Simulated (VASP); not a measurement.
# HfSiO4 (P4/mmm) in VASP: notebook

The runs below take HfSiO4 through single point, relaxation of cell and atoms, with PBE.

Program: VASP 6.6.1. These are calculated values, not measurements. Logs are shortened: lines on timing, memory, paths and dates and some standing lists are left out, and cuts for length are marked.

**1. The cell of the first run**

The structure is tetragonal, space group P4/mmm (No. 123). The conventional cell has a = 3.206 Å, b = 3.206 Å, c = 6.206 Å, α = 90.00°, β = 90.00°, γ = 90.00°. Hf (site symmetry 4/mmm) has 8 O at 2.53 Å and 4 Hf at 3.21 Å within 3.3 Å. Si (site symmetry 4/mmm) has 6 O at 1.60 to 1.99 Å within 2.1 Å. O (site symmetry 4mm) has 1 Si at 1.99 Å and 5 O at 2.23 to 2.55 Å and 4 Hf at 2.53 Å within 2.6 Å. O (site symmetry mmm) has 2 Si at 1.60 Å within 2.1 Å.

The cell was generated, and may not be a known phase.

**2. Single point, PBE**

File INCAR:

```
SYSTEM = HfSiO4
PREC = Accurate
ENCUT = 520
EDIFF = 1E-7
ISMEAR = 0
SIGMA = 0.1
LREAL = .FALSE.
LASPH = .TRUE.
NELM = 100
ALGO = Normal
ISIF = 2
LWAVE = .FALSE.
LCHARG = .TRUE.
GGA = PE
LELF = .TRUE.
LVHAR = .TRUE.
NBANDS = 28
```

File KPOINTS:

```
regular mesh
0
G
  6 6 4
  0 0 0
```

File POSCAR:

```
HfSiO4
1.0
    3.2061139130      0.0000000000      0.0000000000
    0.0000000000      3.2061139130      0.0000000000
    0.0000000000      0.0000000000      6.2056831352
Hf Si O
1 1 4
Direct
    0.5000000000      0.5000000000      0.5000000000
    0.0000000000      0.0000000000      0.0000000000
    0.0000000000      0.0000000000      0.6800516431
    0.0000000000      0.0000000000      0.3199483569
    0.5000000000      0.0000000000      0.0000000000
    0.0000000000      0.5000000000      0.0000000000
```

Potentials or basis: VASP PAW PBE potentials, release 64 (Hf_pv, Si, O).

Launch:

```sh
$ cat potpaw_PBE.64/Hf_pv/POTCAR potpaw_PBE.64/Si/POTCAR potpaw_PBE.64/O/POTCAR > POTCAR
$ mpirun -np 1 vasp_std > vasp.out
```

OUTCAR:

```text
SYSTEM = HfSiO4
   PREC = Accurate
   ENCUT = 520
   EDIFF = 1E-7
   ISMEAR = 0
   LREAL = .FALSE.
   LASPH = .TRUE.
   NELM = 100
   ISIF = 2
   GGA = PE

 ion  position               nearest neighbor table
   1  0.500  0.500  0.500-   3 2.53   4 2.53   3 2.53   4 2.53   3 2.53   4 2.53   3 2.53   4 2.53

   2  0.000  0.000  0.000-   5 1.60   6 1.60   6 1.60   5 1.60   3 1.99   4 1.99
   3  0.000  0.000  0.680-   2 1.99   1 2.53   1 2.53   1 2.53   1 2.53
   4  0.000  0.000  0.320-   2 1.99   1 2.53   1 2.53   1 2.53   1 2.53
   5  0.500  0.000  0.000-   2 1.60   2 1.60
   6  0.000  0.500  0.000-   2 1.60   2 1.60

  LATTYP: Found a simple tetragonal cell.
 ALAT       =     3.2061139130
 C/A-ratio  =     1.9355778689

  Lattice vectors:

 A1 = (   3.2061139130,   0.0000000000,   0.0000000000)
 A2 = (   0.0000000000,   3.2061139130,   0.0000000000)
 A3 = (   0.0000000000,   0.0000000000,   6.2056831352)

Analysis of symmetry for initial positions (statically):
=====================================================================
 Subroutine PRICEL returns:
 Original cell was already a primitive cell.

 Routine SETGRP: Setting up the symmetry group for a
 simple tetragonal supercell.

 Subroutine GETGRP returns: Found 16 space group operations
 (whereof 16 operations were pure point group operations)
 out of a pool of 16 trial point group operations.

The static configuration has the point symmetry D_4h.

Analysis of symmetry for dynamics (positions and initial velocities):
=====================================================================
 Subroutine PRICEL returns:
 Original cell was already a primitive cell.

 Routine SETGRP: Setting up the symmetry group for a
 simple tetragonal supercell.

 Subroutine GETGRP returns: Found 16 space group operations
 (whereof 16 operations were pure point group operations)
 out of a pool of 16 trial point group operations.

The dynamic configuration has the point symmetry D_4h.

 Subroutine INISYM returns: Found 16 space group operations
 (whereof 16 operations are pure point group operations),
 and found     1 'primitive' translations

----------------------------------------------------------------------------------------

                                     Primitive cell

  volume of cell :      63.7892

  direct lattice vectors                    reciprocal lattice vectors
     3.206113913  0.000000000  0.000000000     0.311904077  0.000000000  0.000000000
     0.000000000  3.206113913  0.000000000     0.000000000  0.311904077  0.000000000
     0.000000000  0.000000000  6.205683135     0.000000000  0.000000000  0.161142614

  length of vectors
     3.206113913  3.206113913  6.205683135     0.311904077  0.311904077  0.161142614

  position of ions in fractional coordinates (direct lattice)
     0.500000000  0.500000000  0.500000000
     0.000000000  0.000000000  0.000000000
     0.000000000  0.000000000  0.680051643
     0.000000000  0.000000000  0.319948357
     0.500000000  0.000000000  0.000000000
     0.000000000  0.500000000  0.000000000

  ion indices of the primitive-cell ions
   primitive index   ion index
                 1           1
                 2           2
                 3           3
                 4           4
                 5           5
                 6           6

----------------------------------------------------------------------------------------

 KPOINTS: regular mesh

Automatic generation of k-mesh.
 Grid dimensions read from file:
 generate k-points for:    6    6    4

 Generating k-lattice:

  Cartesian coordinates                     Fractional coordinates (reciprocal lattice)
     0.051984013  0.000000000  0.000000000     0.166666667  0.000000000  0.000000000
     0.000000000  0.051984013  0.000000000     0.000000000  0.166666667  0.000000000
     0.000000000  0.000000000  0.040285653     0.000000000  0.000000000  0.250000000

  Length of vectors
     0.051984013  0.051984013  0.040285653

  Shift w.r.t. Gamma in fractional coordinates (k-lattice)
     0.000000000  0.000000000  0.000000000

 Subroutine IBZKPT returns following result:
 ===========================================

 Found     30 irreducible k-points:

 Following reciprocal coordinates:
            Coordinates               Weight
  0.000000  0.000000  0.000000      1.000000
  0.166667  0.000000  0.000000      4.000000
  0.333333  0.000000  0.000000      4.000000
  0.500000  0.000000  0.000000      2.000000
  0.166667  0.166667  0.000000      4.000000
  0.333333  0.166667  0.000000      8.000000
[... 16 lines left out ...]
  0.333333  0.000000  0.500000      4.000000
  0.500000  0.000000  0.500000      2.000000
 [... further k-points ...]
   k-points           NKPTS =     30   k-points in BZ     NKDIM =     30   number of bands    NBANDS=     28
   number of dos      NEDOS =    301   number of ions     NIONS =      6
   total plane-waves  NPLWV =  27648
   dimension x,y,z NGX =    24 NGY =   24 NGZ =   48
   dimension x,y,z NGXF=    48 NGYF=   48 NGZF=   96
   ions per type =               1   1   4
   NGX,Y,Z   is equivalent  to a cutoff of  12.44, 12.44, 12.86 a.u.
   NGXF,Y,Z  is equivalent  to a cutoff of  24.89, 24.89, 25.72 a.u.
 SYSTEM =  HfSiO4
   PREC   = accura    normal or accurate (medium, high low for compatibility)
   ISTART =      0    job   : 0-new  1-cont  2-samecut
   ICHARG =      2    charge: 1-file 2-atom 10-const
   ISPIN  =      1    spin polarized calculation?
   LNONCOLLINEAR =      F non collinear calculations
   LSORBIT =      F    spin-orbit coupling
   LASPH  =      T    aspherical Exc in radial PAW
   ENCUT  =  520.0 eV  38.22 Ry    6.18 a.u.   5.96  5.96 11.54*2*pi/ulx,y,z
   NELM   =    100;   NELMIN=  2; NELMDL= -5     # of ELM steps
   EDIFF  = 0.1E-06   stopping-criterion for ELM
   LREAL  =      F    real-space projection
   EDIFFG = 0.1E-05   stopping-criterion for IOM
   NSW    =      0    number of steps for IOM
   IBRION =     -1    ionic relax: 0-MD 1-quasi-New 2-CG
   NFREE  =      0    steps in history (QN), initial steepest desc. (CG)
   ISIF   =      2    stress and relaxation
   ISYM   =      2    0-nonsym 1-usesym 2-fastsym
   POTIM  = 0.5000    time-step for ionic-motion
   TEBEG  =    0.0;   TEEND  =   0.0 temperature during run
   PSTRESS=    0.0 pullay stress
   NELECT =      38.0000    total number of electrons
   NUPDOWN=      -1.0000    fix difference up-down
   EMIN   =  10.00;   EMAX   =-10.00  energy-range for DOS
   EFERMI =   0.00;   METHOD = LEGACY
   ISMEAR =     0;   SIGMA  =   0.10  broadening in eV -4-tet -1-fermi 0-gaus
   EFERMI_NEDOS =   21; number of points for ismear=-14 and -15
   IALGO  =     38    algorithm
   IMIX   =      4    mixing-type and parameters
     AMIX     =   0.40;   BMIX     =  1.00
     AMIX_MAG =   1.60;   BMIX_MAG =  1.00
  volume/ion in A,a.u.               =      10.63        71.75
  Fermi-wavevector in a.u.,A,eV,Ry     =   1.377485  2.603069 25.816576  1.897465
  Thomas-Fermi vector in A             =   2.502634
   LORBIT       =      0    0 simple, 1 ext, 2 COOP (PROOUT), +10 PAW based schemes
   GGA     = PE    functional components
   LHFCALC =     F    Hartree Fock is set to
   AEXX    =    0.0000 exact exchange contribution
   IVDW    =     0    specifies the selected vdW correction
   LEPSILON=     F    determine dielectric tensor
   LRPA    =     F    only Hartree local field effects (RPA)
 non-spin polarized calculation
 Gauss-broadening in eV      SIGMA  =   0.10
  energy-cutoff  :      520.00
  volume of cell :       63.79
 maximum number of plane-waves:      1750
 NGX is ok and might be reduce to    24
   NGX = 11   NGY = 11   NGZ = 23

 number of electron      37.9999984 magnetization

 Free energy of the ion-electron system (eV)
  ---------------------------------------------------
  ext. energy  EPLUGINS =         0.00000000
  ---------------------------------------------------
  free energy    TOTEN  =       -46.66313007 eV

  energy without entropy =      -46.65915148  energy(sigma->0) =      -46.66114077

 E-fermi :   5.7535     XC(G=0): -11.3328

 val. band max:        5.6664343603   @ k =   0.1667   0.1667   0.0000
 cond. band min:       5.8581356596   @ k =   0.3333   0.3333   0.0000
 fundamental gap:      0.1917012993
 Fermi energy:         5.7534850728

 k-point     1 :       0.0000    0.0000    0.0000
  band No.  band energies     occupation
      1     -27.3766      2.00000
      2     -26.7743      2.00000
      3     -26.7743      2.00000
      4     -16.0616      2.00000
      5     -13.0174      2.00000
      6     -12.1988      2.00000
[... 20 lines left out ...]
     27      13.5978      0.00000
     28      16.0867      0.00000

 k-point     2 :       0.1667    0.0000    0.0000
  band No.  band energies     occupation
      1     -27.3654      2.00000
      2     -26.8705      2.00000
      3     -26.7657      2.00000
      4     -15.8204      2.00000
      5     -12.9013      2.00000
      6     -12.1836      2.00000
[... 20 lines left out ...]
     27      14.1098      0.00000
     28      16.0876      0.00000

 k-point     3 :       0.3333    0.0000    0.0000
  band No.  band energies     occupation
      1     -27.3427      2.00000
      2     -27.0575      2.00000
      3     -26.7484      2.00000
      4     -15.1496      2.00000
      5     -12.9291      2.00000
      6     -12.4689      2.00000
[... 20 lines left out ...]
     27      15.3665      0.00000
     28      16.0878      0.00000

 k-point     4 :       0.5000    0.0000    0.0000
  band No.  band energies     occupation
      1     -27.3314      2.00000
      2     -27.1485      2.00000
      3     -26.7397      2.00000
      4     -14.4495      2.00000
      5     -13.6521      2.00000
      6     -12.4209      2.00000
[... 20 lines left out ...]
     27      15.0591      0.00000
     28      16.4061      0.00000

 k-point     5 :       0.1667    0.1667    0.0000
  band No.  band energies     occupation
      1     -27.3547      2.00000
      2     -26.8674      2.00000
      3     -26.8514      2.00000
      4     -15.5881      2.00000
      5     -12.8208      2.00000
      6     -12.1553      2.00000
[... 20 lines left out ...]
     27      14.5715      0.00000
     28      16.0887      0.00000

 k-point     6 :       0.3333    0.1667    0.0000
  band No.  band energies     occupation
      1     -27.3332      2.00000
      2     -27.0422      2.00000
      3     -26.8369      2.00000
      4     -14.9447      2.00000
      5     -12.9138      2.00000
      6     -12.5551      2.00000
[... 463 lines left out ...]
      5     -13.4217      2.00000
      6     -11.7750      2.00000
[... 20 lines left out ...]
     27      14.0448      0.00000
     28      16.0942      0.00000

 k-point    22 :       0.1667    0.0000    0.5000
  band No.  band energies     occupation
      1     -27.3656      2.00000
      2     -26.8705      2.00000
      3     -26.7657      2.00000
      4     -15.7672      2.00000
      5     -13.2809      2.00000
      6     -11.9294      2.00000
[... 20 lines left out ...]
     27      14.6383      0.00000
     28      16.0937      0.00000

 k-point    23 :       0.3333    0.0000    0.5000
  band No.  band energies     occupation
      1     -27.3429      2.00000
      2     -27.0574      2.00000
      3     -26.7484      2.00000
      4     -15.1050      2.00000
      5     -12.9921      2.00000
      6     -12.8184      2.00000
[... 20 lines left out ...]
     27      16.0466      0.00000
     28      16.0924      0.00000

 k-point    24 :       0.5000    0.0000    0.5000
  band No.  band energies     occupation
      1     -27.3315      2.00000
      2     -27.1484      2.00000
      3     -26.7397      2.00000
      4     -14.3927      2.00000
      5     -13.6481      2.00000
      6     -12.8431      2.00000
[... 20 lines left out ...]
     27      14.7094      0.00000
     28      16.0966      0.00000

 [... further k-points ...]

------------------------ aborting loop because EDIFF is reached ----------------------------------------

  FORCE on cell =-STRESS in cart. coord.  units (eV):
  Direction    XX          YY          ZZ          XY          YZ          ZX
  --------------------------------------------------------------------------------------
  -------------------------------------------------------------------------------------
  Total       -0.3334562     -0.3334562     -0.1711979      0.0000000      0.0000000      0.0000000
  in kB       -8.3753281     -8.3753281     -4.2999305      0.0000000      0.0000000      0.0000000
  external PRESSURE =      -7.0168622 kB  Pullay stress =       0.0000000 kB

 VOLUME and BASIS-vectors are now :
 -----------------------------------------------------------------------------
  energy-cutoff  :      520.00
  volume of cell :       63.79
      direct lattice vectors                 reciprocal lattice vectors
     3.206113913  0.000000000  0.000000000     0.311904077  0.000000000  0.000000000
     0.000000000  3.206113913  0.000000000     0.000000000  0.311904077  0.000000000
     0.000000000  0.000000000  6.205683135     0.000000000  0.000000000  0.161142614

 POSITION                                       TOTAL-FORCE (eV/Angst)
 -----------------------------------------------------------------------------------
      1.60306      1.60306      3.10284         0.000000      0.000000      0.000000
      0.00000      0.00000      0.00000         0.000000      0.000000      0.000000
      0.00000      0.00000      4.22019         0.000000     -0.000000     -0.063923
      0.00000      0.00000      1.98550        -0.000000     -0.000000      0.063923
      1.60306      0.00000      0.00000         0.000000      0.000000      0.000000
      0.00000      1.60306      0.00000         0.000000      0.000000      0.000000
 -----------------------------------------------------------------------------------
    total drift:                                0.000000      0.000000     -0.000000

  FREE ENERGIE OF THE ION-ELECTRON SYSTEM (eV)
  ---------------------------------------------------
  free  energy   TOTEN  =       -46.6631300681 eV

  energy  without entropy=      -46.6591514818  energy(sigma->0) =      -46.66114077
```

Run time: 21 s. Hardware: 1 thread of Intel Xeon 6975P-C (Granite Rapids), shared host; peak memory 0.2 GiB.

What came out:

* Free energy: -46.6631 eV
* Pressure: -0.7 GPa
* Largest force: 0.064 eV/Å
* Band gap on the k mesh: zero (bands 19 and 20 overlap by 1.88 eV)

Forces on the atoms (eV/Å):
```
Hf   0.000  0.000  0.000
Si   0.000  0.000  0.000
O    0.000  0.000 -0.064
O    0.000  0.000  0.064
O    0.000  0.000  0.000
O    0.000  0.000  0.000
```

Caveat: spin-orbit coupling is left out, which moves the levels of the heavy elements.

**3. Single point, PBE**

File INCAR:

```
SYSTEM = HfSiO4
ALGO = Normal ; EDIFF = 1E-6
ENCUT = 520 ; GGA = PE
ISIF = 2 ; ISMEAR = 0
LASPH = .True. ; LCHARG = .True.
LELF = .True. ; LREAL = .False.
LVHAR = .True. ; LWAVE = .False.
NBANDS = 28 ; NELM = 60
PREC = Accurate ; SIGMA = 0.1
```

File KPOINTS:

```
k-points
0
Gamma
  12 12 6
  0 0 0
```

File POSCAR:

```
HfSiO4
1.0
    3.2061914841      0.0000000000      0.0000000000
    0.0000000000      3.2061914841      0.0000000000
    0.0000000000      0.0000000000      6.2143358729
Hf Si O
1 1 4
Direct
    0.5000000000      0.5000000000      0.5000000000
    0.0000000000      0.0000000000      0.0000000000
    0.0000000000      0.0000000000      0.6796176410
    0.0000000000      0.0000000000      0.3203823590
    0.5000000000      0.0000000000      0.0000000000
    0.0000000000      0.5000000000      0.0000000000
```

Potentials or basis: VASP PAW PBE potentials, release 64 (Hf_pv, Si, O).

Launch:

```sh
$ cat potpaw_PBE.64/Hf_pv/POTCAR potpaw_PBE.64/Si/POTCAR potpaw_PBE.64/O/POTCAR > POTCAR
$ mpirun -np 1 vasp_std > vasp.out
```

It took 66 s on 1 thread of Intel Xeon 6975P-C (Granite Rapids), shared host; peak memory 0.3 GiB.

The run converged. Its results:

| Property | Result |
| --- | --- |
| Free energy | -46.6366 eV |
| Pressure | -0.7 GPa |
| Largest force | 0.061 eV/Å |
| Band gap on the k mesh | zero (bands 19 and 20 overlap by 1.99 eV) |

Forces in eV/Å, atoms in the order of the input:
```
Hf   0.000  0.000  0.000
Si   0.000  0.000  0.000
O    0.000  0.000 -0.061
O    0.000  0.000  0.061
O    0.000  0.000  0.000
O    0.000  0.000  0.000
```

Stress tensor (GPa, compression positive):
```
-0.84  0.00  0.00
 0.00 -0.84  0.00
 0.00  0.00 -0.53
```

Levels at points of the mesh, in eV from the Fermi level:
```
           k point  band 17  band 18  band 19  band 20  band 21  band 22
(0.00, 0.00, 0.00)    -1.49    -0.81    -0.78    -0.78     0.76     1.62
(0.50, 0.00, 0.00)    -2.58    -1.74    -1.33     0.31     1.67     2.26
(0.50, 0.50, 0.00)    -2.19    -2.19     1.11     1.55     3.57     3.77
(0.00, 0.00, 0.50)    -2.08    -1.17    -0.78    -0.78     1.24     2.29
(0.50, 0.00, 0.50)    -2.34    -2.14    -2.13     0.63     1.26     2.31
(0.50, 0.50, 0.50)    -2.16    -1.75     1.11     1.13     3.26     3.75
```

Caveat: spin-orbit coupling is left out, which moves the levels of the heavy elements.

**4. Relaxation of cell and atoms, PBE**

File INCAR:

```
PREC = Accurate ; ENCUT = 600
EDIFF = 1E-7 ; ISMEAR = 0
SIGMA = 0.1 ; LREAL = False
LASPH = True ; NELM = 100
ALGO = Normal ; ISIF = 3
LWAVE = False ; LCHARG = False
GGA = PE ; IBRION = 2
NSW = 100 ; EDIFFG = -0.01
```

File KPOINTS:

```
Automatic mesh
0
Gamma
  12 12 6
```

File POSCAR:

```
HfSiO4
1.0
    3.2061139130      0.0000000000      0.0000000000
    0.0000000000      3.2061139130      0.0000000000
    0.0000000000      0.0000000000      6.2056831352
Hf Si O
1 1 4
Direct
    0.5000000000      0.5000000000      0.5000000000
    0.0000000000      0.0000000000      0.0000000000
    0.0000000000      0.0000000000      0.6800516431
    0.0000000000      0.0000000000      0.3199483569
    0.5000000000      0.0000000000      0.0000000000
    0.0000000000      0.5000000000      0.0000000000
```

Launch:

```sh
$ cat potpaw_PBE.64/Hf_pv/POTCAR potpaw_PBE.64/Si/POTCAR potpaw_PBE.64/O/POTCAR > POTCAR
$ mpirun -np 1 vasp_std > vasp.out
```

Wall time 4.9 min (1 thread of Intel Xeon 6975P-C (Granite Rapids), shared host); peak memory 0.34 GiB.

Results (log left out):

* Free energy: -46.6491 eV
* Relaxed volume: 10.59 Å³/atom
* Relaxed cell: a = 3.202 Å, b = 3.202 Å, c = 6.200 Å, α = 90.00°, β = 90.00°, γ = 90.00°
* Space group after relaxing (to 0.1 Å): P4/mmm (No. 123)
* Energy gained by relaxing: 0.2 meV/atom
* Ionic steps: 5
* Pressure after relaxing: 0.0 GPa
* Band gap on the k mesh: zero (bands 19 and 20 overlap by 2.00 eV)

Stress tensor (GPa, compression positive):
```
-0.03  0.00  0.00
 0.00 -0.03  0.00
 0.00  0.00  0.10
```

Step by step:
| step | energy change (eV) | largest force (eV/Å) | pressure (GPa) | volume (Å³) |
| --- | --- | --- | --- | --- |
| 1 | 0.0000 | 0.1223 | -0.78 | 63.79 |
| 2 | -0.0003 | 0.0409 | 0.92 | 63.32 |
| 3 | -0.0010 | 0.0346 | 0.14 | 63.53 |
| 4 | -0.0011 | 0.0212 | -0.05 | 63.59 |
| 5 | -0.0011 | 0.0002 | 0.01 | 63.56 |

Final structure:
```
Hf Si O
1.0
     3.20188    0.00000    0.00000
     0.00000    3.20188    0.00000
     0.00000    0.00000    6.20019
Hf Si O
1 1 4
Direct
  0.50000 0.50000 0.50000
  0.00000 0.00000 0.00000
  0.00000 0.00000 0.67935
  0.00000 0.00000 0.32065
  0.50000 0.00000 0.00000
  0.00000 0.50000 0.00000
```

Levels at points of the mesh, in eV from the Fermi level:
| k point | band 15 | band 16 | band 17 | band 18 | band 19 | band 20 | band 21 | band 22 | band 23 |
| --- | --- | --- | --- | --- | --- | --- | --- | --- | --- |
| (0.00, 0.00, 0.00) | -3.15 | -1.82 | -1.50 | -0.80 | -0.79 | -0.79 | 0.77 | 1.65 | 3.24 |
| (0.50, 0.00, 0.00) | -2.76 | -2.74 | -2.59 | -1.75 | -1.32 | 0.32 | 1.68 | 2.27 | 2.86 |
| (0.50, 0.50, 0.00) | -3.45 | -2.95 | -2.20 | -2.20 | 1.11 | 1.56 | 3.60 | 3.80 | 3.80 |
| (0.00, 0.00, 0.50) | -3.10 | -2.73 | -2.09 | -1.18 | -0.79 | -0.79 | 1.25 | 2.31 | 3.24 |
| (0.50, 0.00, 0.50) | -2.78 | -2.54 | -2.35 | -2.14 | -2.13 | 0.64 | 1.27 | 2.32 | 2.86 |
| (0.50, 0.50, 0.50) | -3.45 | -2.17 | -2.17 | -1.74 | 1.11 | 1.14 | 3.29 | 3.78 | 3.78 |

Caveat: spin-orbit coupling is left out, which moves the levels of the heavy elements.

[end of part 1 of 2]

The gap in the log of VASP goes by the Fermi energy; the results here count the filled bands.